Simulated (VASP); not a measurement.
# LiNbO3 (P1) in VASP: a series of runs

The runs below take LiNbO3 through single point, with LDA.

All numbers are computed with VASP 6.6.1; they aren't measurements. Logs are shortened: lines on timing, memory, paths and dates and some standing lists are left out, and cuts for length are marked.

### 1 The cell of the first run

The typed cell holds 10 atoms: a = 5.401 Å, b = 5.401 Å, c = 5.401 Å, α = 56.64°, β = 56.64°, γ = 56.64°.

### 2 Single point, LDA

Contents of INCAR:

```
PREC     = Accurate       # precision mode
ENCUT    = 520            # plane-wave cutoff, eV
EDIFF    = 1E-7           # SCF threshold, eV
ISMEAR   = 0              # smearing method
SIGMA    = 0.05           # smearing width, eV
LREAL    = False          # projectors in reciprocal space
LASPH    = True           # aspherical terms in the spheres
NELM     = 80             # most SCF steps
ALGO     = Normal         # electronic algorithm
ISIF     = 2              # what is computed and relaxed
LWAVE    = False          # write WAVECAR
LCHARG   = True           # write CHGCAR
LELF     = True           # ELF
LVHAR    = True         
NBANDS   = 45             # bands
```

Contents of KPOINTS:

```
Automatic mesh
0
Gamma
  6 6 6
```

Contents of POSCAR:

```
LiNbO3
1.0
    2.5620337041      1.4791908488      4.5184286557
   -2.5620337041      1.4791908488      4.5184286557
    0.0000000000     -2.9583816974      4.5184286558
Li Nb O
2 2 6
Direct
    0.2303597568      0.2696402432      0.1711652134
    0.7303597568      0.7696402432      0.6711652134
    0.0000000000      0.0000000000      0.0000000000
    0.5000000000      0.5000000000      0.5000000000
    0.1254341576      0.3745658424      0.7500000000
    0.7500000000      0.1254341576      0.3745658424
    0.3745658424      0.7500000000      0.1254341576
    0.8745658424      0.6254341576      0.2500000000
    0.2500000000      0.8745658424      0.6254341576
    0.6254341576      0.2500000000      0.8745658424
```

Potentials or basis: VASP PAW LDA potentials, release 64 (Li_sv, Nb_sv, O).

Run with:

```bash
$ cat potpaw_LDA.64/Li_sv/POTCAR potpaw_LDA.64/Nb_sv/POTCAR potpaw_LDA.64/O/POTCAR > POTCAR
$ mpirun -np 1 vasp_std > vasp.out
```

OUTCAR:

```text
PREC = Accurate
   ENCUT = 520
   EDIFF = 1E-7
   ISMEAR = 0
   LREAL = False
   LASPH = True
   NELM = 80
   ISIF = 2

 ion  position               nearest neighbor table
   1  0.230  0.270  0.171-  10 1.82   8 1.87   9 2.21
   2  0.730  0.770  0.671-   6 1.71   5 2.07   7 2.12
   3  0.000  0.000  0.000-   5 1.97   8 1.97   7 1.97  10 1.97   9 1.97   6 1.97
   4  0.500  0.500  0.500-   5 1.97   8 1.97   6 1.97   9 1.97   7 1.97  10 1.97
   5  0.125  0.375  0.750-   3 1.97   4 1.97   2 2.07
   6  0.750  0.125  0.375-   2 1.71   4 1.97   3 1.97
   7  0.375  0.750  0.125-   3 1.97   4 1.97   2 2.12
   8  0.875  0.625  0.250-   1 1.87   3 1.97   4 1.97
   9  0.250  0.875  0.625-   4 1.97   3 1.97   1 2.21
  10  0.625  0.250  0.875-   1 1.82   3 1.97   4 1.97

  LATTYP: Found a trigonal (rhomboedric) cell.
 ALAT       =     5.4007610376
 COS(alpha) =     0.5499199643

  Lattice vectors:

 A1 = (   2.5620337041,   1.4791908488,   4.5184286557)
 A2 = (  -2.5620337041,   1.4791908488,   4.5184286557)
 A3 = (   0.0000000000,  -2.9583816974,   4.5184286558)

Analysis of symmetry for initial positions (statically):
=====================================================================
 Subroutine PRICEL returns:
 Original cell was already a primitive cell.

 Routine SETGRP: Setting up the symmetry group for a
 trigonal (rhombohedral) supercell.

 Subroutine GETGRP returns: Found  1 space group operations
 (whereof  1 operations were pure point group operations)
 out of a pool of 12 trial point group operations.

The static configuration has the point symmetry C_1 .

Analysis of symmetry for dynamics (positions and initial velocities):
=====================================================================
 Subroutine PRICEL returns:
 Original cell was already a primitive cell.

 Routine SETGRP: Setting up the symmetry group for a
 trigonal (rhombohedral) supercell.

 Subroutine GETGRP returns: Found  1 space group operations
 (whereof  1 operations were pure point group operations)
 out of a pool of 12 trial point group operations.

The dynamic configuration has the point symmetry C_1 .

 Subroutine INISYM returns: Found  1 space group operations
 (whereof  1 operations are pure point group operations),
 and found     1 'primitive' translations

----------------------------------------------------------------------------------------

                                     Primitive cell

  volume of cell :     102.7419

  direct lattice vectors                    reciprocal lattice vectors
     2.562033704  1.479190849  4.518428656     0.195157464  0.112674214  0.073771959
    -2.562033704  1.479190849  4.518428656    -0.195157464  0.112674214  0.073771959
     0.000000000 -2.958381697  4.518428656     0.000000000 -0.225348429  0.073771959

  length of vectors
     5.400761038  5.400761038  5.400761038     0.237116461  0.237116461  0.237116461

  position of ions in fractional coordinates (direct lattice)
     0.230359757  0.269640243  0.171165213
     0.730359757  0.769640243  0.671165213
     0.000000000  0.000000000  0.000000000
     0.500000000  0.500000000  0.500000000
     0.125434158  0.374565842  0.750000000
     0.750000000  0.125434158  0.374565842
     0.374565842  0.750000000  0.125434158
     0.874565842  0.625434158  0.250000000
     0.250000000  0.874565842  0.625434158
     0.625434158  0.250000000  0.874565842

  ion indices of the primitive-cell ions
   primitive index   ion index
                 1           1
                 2           2
                 3           3
                 4           4
                 5           5
                 6           6
                 7           7
                 8           8
                 9           9
                10          10

----------------------------------------------------------------------------------------

 KPOINTS: Automatic mesh

Automatic generation of k-mesh.
 Grid dimensions read from file:
 generate k-points for:    6    6    6

 Generating k-lattice:

  Cartesian coordinates                     Fractional coordinates (reciprocal lattice)
     0.032526244  0.018779036  0.012295326     0.166666667 -0.000000000  0.000000000
    -0.032526244  0.018779036  0.012295326    -0.000000000  0.166666667  0.000000000
     0.000000000 -0.037558071  0.012295326     0.000000000  0.000000000  0.166666667

  Length of vectors
     0.039519410  0.039519410  0.039519410

  Shift w.r.t. Gamma in fractional coordinates (k-lattice)
     0.000000000  0.000000000  0.000000000

 Subroutine IBZKPT returns following result:
 ===========================================

 Found    112 irreducible k-points:

 Following reciprocal coordinates:
            Coordinates               Weight
  0.000000  0.000000  0.000000      1.000000
  0.166667 -0.000000  0.000000      2.000000
 -0.000000  0.166667  0.000000      2.000000
  0.000000  0.000000  0.166667      2.000000
  0.333333 -0.000000  0.000000      2.000000
 -0.000000  0.333333  0.000000      2.000000
[... 16 lines left out ...]
 -0.166667  0.500000  0.000000      2.000000
  0.166667  0.000000  0.500000      2.000000
 [... further k-points ...]
   k-points           NKPTS =    112   k-points in BZ     NKDIM =    112   number of bands    NBANDS=     45
   number of dos      NEDOS =    301   number of ions     NIONS =     10
   total plane-waves  NPLWV =  64000
   dimension x,y,z NGX =    40 NGY =   40 NGZ =   40
   dimension x,y,z NGXF=    80 NGYF=   80 NGZF=   80
   ions per type =               2   2   6
   NGX,Y,Z   is equivalent  to a cutoff of  12.31, 12.31, 12.31 a.u.
   NGXF,Y,Z  is equivalent  to a cutoff of  24.63, 24.63, 24.63 a.u.
 SYSTEM =  unknown system
   PREC   = accura    normal or accurate (medium, high low for compatibility)
   ISTART =      0    job   : 0-new  1-cont  2-samecut
   ICHARG =      2    charge: 1-file 2-atom 10-const
   ISPIN  =      1    spin polarized calculation?
   LNONCOLLINEAR =      F non collinear calculations
   LSORBIT =      F    spin-orbit coupling
   LASPH  =      T    aspherical Exc in radial PAW
   ENCUT  =  520.0 eV  38.22 Ry    6.18 a.u.  10.04 10.04 10.04*2*pi/ulx,y,z
   NELM   =     80;   NELMIN=  2; NELMDL= -5     # of ELM steps
   EDIFF  = 0.1E-06   stopping-criterion for ELM
   LREAL  =      F    real-space projection
   EDIFFG = 0.1E-05   stopping-criterion for IOM
   NSW    =      0    number of steps for IOM
   IBRION =     -1    ionic relax: 0-MD 1-quasi-New 2-CG
   NFREE  =      0    steps in history (QN), initial steepest desc. (CG)
   ISIF   =      2    stress and relaxation
   ISYM   =      2    0-nonsym 1-usesym 2-fastsym
   POTIM  = 0.5000    time-step for ionic-motion
   TEBEG  =    0.0;   TEEND  =   0.0 temperature during run
   PSTRESS=    0.0 pullay stress
   NELECT =      68.0000    total number of electrons
   NUPDOWN=      -1.0000    fix difference up-down
   EMIN   =  10.00;   EMAX   =-10.00  energy-range for DOS
   EFERMI =   0.00;   METHOD = LEGACY
   ISMEAR =     0;   SIGMA  =   0.05  broadening in eV -4-tet -1-fermi 0-gaus
   EFERMI_NEDOS =   21; number of points for ismear=-14 and -15
   IALGO  =     38    algorithm
   IMIX   =      4    mixing-type and parameters
     AMIX     =   0.40;   BMIX     =  1.00
     AMIX_MAG =   1.60;   BMIX_MAG =  1.00
  volume/ion in A,a.u.               =      10.27        69.33
  Fermi-wavevector in a.u.,A,eV,Ry     =   1.426687  2.696047 27.693767  2.035434
  Thomas-Fermi vector in A             =   2.546937
   LORBIT       =      0    0 simple, 1 ext, 2 COOP (PROOUT), +10 PAW based schemes
   GGA     = CA    functional components
   LHFCALC =     F    Hartree Fock is set to
   AEXX    =    0.0000 exact exchange contribution
   IVDW    =     0    specifies the selected vdW correction
   LEPSILON=     F    determine dielectric tensor
   LRPA    =     F    only Hartree local field effects (RPA)
 non-spin polarized calculation
 Gauss-broadening in eV      SIGMA  =   0.05
  energy-cutoff  :      520.00
  volume of cell :      102.74
 maximum number of plane-waves:      2804
   NGX = 21   NGY = 21   NGZ = 21

 number of electron      67.9999972 magnetization

 Free energy of the ion-electron system (eV)
  ---------------------------------------------------
  ext. energy  EPLUGINS =         0.00000000
  ---------------------------------------------------
  free energy    TOTEN  =       -87.08503818 eV

  energy without entropy =      -87.08503818  energy(sigma->0) =      -87.08503818

 E-fermi :   4.0548     XC(G=0): -11.4976

 val. band max:        3.7529334021   @ k =   0.1667  -0.0000  -0.1667
 cond. band min:       6.3013275975   @ k =   0.5000  -0.0000   0.5000
 fundamental gap:      2.5483941955
 Fermi energy:         4.0547853299

 k-point     1 :       0.0000    0.0000    0.0000
  band No.  band energies     occupation
      1     -50.2067      2.00000
      2     -50.1873      2.00000
      3     -37.8137      2.00000
      4     -37.8089      2.00000
      5     -26.7025      2.00000
      6     -26.6859      2.00000
[... 37 lines left out ...]
     44      14.2721      0.00000
     45      15.1325      0.00000

 k-point     2 :       0.1667   -0.0000    0.0000
  band No.  band energies     occupation
      1     -50.2054      2.00000
      2     -50.1886      2.00000
      3     -37.8136      2.00000
      4     -37.8091      2.00000
      5     -26.6903      2.00000
      6     -26.6729      2.00000
[... 37 lines left out ...]
     44      14.2959      0.00000
     45      14.8167      0.00000

 k-point     3 :      -0.0000    0.1667    0.0000
  band No.  band energies     occupation
      1     -50.2054      2.00000
      2     -50.1886      2.00000
      3     -37.8136      2.00000
      4     -37.8091      2.00000
      5     -26.6901      2.00000
      6     -26.6734      2.00000
[... 997 lines left out ...]
     44      13.5947      0.00000
     45      14.0432      0.00000

 k-point    24 :       0.1667    0.0000    0.5000
  band No.  band energies     occupation
      1     -50.1986      2.00000
      2     -50.1953      2.00000
      3     -37.8132      2.00000
      4     -37.8096      2.00000
      5     -26.6617      2.00000
      6     -26.6420      2.00000
[... 37 lines left out ...]
     44      13.5518      0.00000
     45      14.0461      0.00000

 [... further k-points ...]

------------------------ aborting loop because EDIFF is reached ----------------------------------------

  FORCE on cell =-STRESS in cart. coord.  units (eV):
  Direction    XX          YY          ZZ          XY          YZ          ZX
  --------------------------------------------------------------------------------------
  -------------------------------------------------------------------------------------
  Total       -0.3137261      1.9476685      0.2848763     -0.1010894      0.7451740     -0.5327330
  in kB       -4.8923042     30.3723150      4.4424155     -1.5764076     11.6203856     -8.3075408
  external PRESSURE =       9.9741421 kB  Pullay stress =       0.0000000 kB

 VOLUME and BASIS-vectors are now :
 -----------------------------------------------------------------------------
  energy-cutoff  :      520.00
  volume of cell :      102.74
      direct lattice vectors                 reciprocal lattice vectors
     2.562033704  1.479190849  4.518428656     0.195157464  0.112674214  0.073771959
    -2.562033704  1.479190849  4.518428656    -0.195157464  0.112674214  0.073771959
     0.000000000 -2.958381697  4.518428656     0.000000000 -0.225348429  0.073771959

 POSITION                                       TOTAL-FORCE (eV/Angst)
 -----------------------------------------------------------------------------------
     -0.10064      0.23322      3.03261         0.166024     -0.799581     -0.087658
     -0.10064      0.23322      9.81026         0.726517     -1.458635     -0.180213
      0.00000      0.00000      0.00000         0.069838      0.593974     -0.395510
      0.00000      0.00000      6.77764        -0.400947      0.399494     -0.401245
     -0.63828     -1.47919      5.64804        -0.081631     -0.160969      0.322159
      1.60016      0.18683      5.64804        -0.280085      0.893805      0.263153
     -0.96187      1.29237      5.64804        -0.189808      0.205439     -0.013817
      0.63828      1.47919      7.90725        -0.158135     -0.180558      0.335237
     -1.60016     -0.18683      7.90725         0.190753      0.154308      0.122653
      0.96187     -1.29237      7.90725        -0.042525      0.352723      0.035241
 -----------------------------------------------------------------------------------
    total drift:                               -0.000117      0.000172     -0.000120

  FREE ENERGIE OF THE ION-ELECTRON SYSTEM (eV)
  ---------------------------------------------------
  free  energy   TOTEN  =       -87.0850381810 eV

  energy  without entropy=      -87.0850381810  energy(sigma->0) =      -87.08503818
```

Wall time 4.4 min (1 thread of Intel Xeon 6975P-C (Granite Rapids), shared host); peak memory 0.48 GiB.

What came out:

```yaml
Free_energy: -87.0850 eV
Largest_force: 1.639 eV/Å
Band_gap_on_the_k_mesh: 2.55 eV (least direct gap 2.66 eV)
```

Forces on the atoms (eV/Å):
```
Li   0.166 -0.800 -0.088
Li   0.727 -1.459 -0.180
Nb   0.070  0.594 -0.396
Nb  -0.401  0.399 -0.401
O   -0.082 -0.161  0.322
O   -0.280  0.894  0.263
O   -0.190  0.205 -0.014
O   -0.158 -0.181  0.335
O    0.191  0.154  0.123
O   -0.043  0.353  0.035
```

Caveat: the cell differs from its parent crystal (all Li atoms moved +0.438 Å, as atom 1 towards its neighbour atom 5 (O) at 2.775 Å); the cutoff is under 1.25 times the usual one of these potentials, so pressure, stress and relaxed cells hold a basis-set (Pulay) error; forces of over 1 eV/Å act on the atoms, so gaps and moduli don't describe the material at rest.

### 3 Single point, LDA

Contents of INCAR:

```
ALGO     = Normal         # electronic algorithm
EDIFF    = 1E-7           # SCF threshold, eV
ENCUT    = 520            # plane-wave cutoff, eV
GGA      = CA             # functional
ISIF     = 2              # what is computed and relaxed
ISMEAR   = 0              # smearing method
LASPH    = T              # aspherical terms in the spheres
LCHARG   = F              # write CHGCAR
LREAL    = F              # projectors in reciprocal space
LWAVE    = F              # write WAVECAR
NBANDS   = 45             # bands
NELM     = 80             # most SCF steps
PREC     = Accurate       # precision mode
SIGMA    = 0.05           # smearing width, eV
```

Contents of KPOINTS:

```
k-points
0
Gamma
  6 6 6
```

POSCAR, as its differences from that of step 2:

```diff
@@ -8,4 +8,4 @@
 Direct
-    0.2303597568      0.2696402432      0.1711652134
-    0.7303597568      0.7696402432      0.6711652134
+    0.2724459922      0.2275540078      0.3400968990
+    0.7724459922      0.7275540078      0.8400968990
     0.0000000000      0.0000000000      0.0000000000
```

Potentials or basis: VASP PAW LDA potentials, release 64 (Li_sv, Nb_sv, O).

Run with:

```bash
$ cat potpaw_LDA.64/Li_sv/POTCAR potpaw_LDA.64/Nb_sv/POTCAR potpaw_LDA.64/O/POTCAR > POTCAR
$ mpirun -np 1 vasp_std > vasp.out
```

Wall time 5.4 min (1 thread of Intel Xeon Platinum 8559C (Emerald Rapids), shared host); peak memory 0.49 GiB.

The run converged. Its results:

```yaml
Free_energy: -87.0058 eV
Largest_force: 1.919 eV/Å
Band_gap_on_the_k_mesh: 2.53 eV (least direct gap 2.66 eV)
```

Forces in eV/Å, atoms in the order of the input:
```
Li  -0.847  1.706  0.235
Li  -0.146  0.874  0.082
Nb  -0.090 -0.688  0.460
Nb   0.445 -0.470  0.469
O    0.172  0.202 -0.382
O   -0.243 -0.139 -0.141
O    0.053 -0.386 -0.037
O    0.073  0.179 -0.367
O    0.352 -1.072 -0.335
O    0.232 -0.206  0.017
```

Levels at points of the mesh, in eV from the valence-band top:
| k point | band 31 | band 32 | band 33 | band 34 | band 35 | band 36 | band 37 | band 38 |
| --- | --- | --- | --- | --- | --- | --- | --- | --- |
| (0.00, 0.00, 0.00) | -0.27 | -0.27 | -0.20 | -0.06 | 2.60 | 2.62 | 2.79 | 4.84 |
| (0.50, 0.00, 0.00) | -0.36 | -0.35 | -0.24 | -0.19 | 4.23 | 4.24 | 4.29 | 4.32 |
| (0.00, 0.50, 0.00) | -0.38 | -0.33 | -0.24 | -0.22 | 4.26 | 4.27 | 4.29 | 4.33 |
| (0.00, 0.00, 0.50) | -0.38 | -0.37 | -0.21 | -0.20 | 4.21 | 4.22 | 4.28 | 4.31 |
| (0.50, 0.50, 0.00) | -0.95 | -0.46 | -0.32 | -0.21 | 2.58 | 3.64 | 4.08 | 4.52 |
| (0.50, 0.00, 0.50) | -0.89 | -0.54 | -0.47 | -0.20 | 2.53 | 3.65 | 4.08 | 4.51 |
| (0.00, 0.50, 0.50) | -0.94 | -0.44 | -0.40 | -0.22 | 2.56 | 3.67 | 4.08 | 4.51 |
| (0.50, 0.50, 0.50) | -0.43 | -0.41 | -0.31 | -0.29 | 4.27 | 4.28 | 4.59 | 4.60 |

Caveat: the cell differs from its parent crystal (all Li atoms moved -0.500 Å, as atom 1 towards its neighbour atom 5 (O) at 2.775 Å); the cutoff is under 1.25 times the usual one of these potentials, so pressure, stress and relaxed cells hold a basis-set (Pulay) error; forces of over 1 eV/Å act on the atoms, so gaps and moduli don't describe the material at rest. A k mesh can miss the band edges.
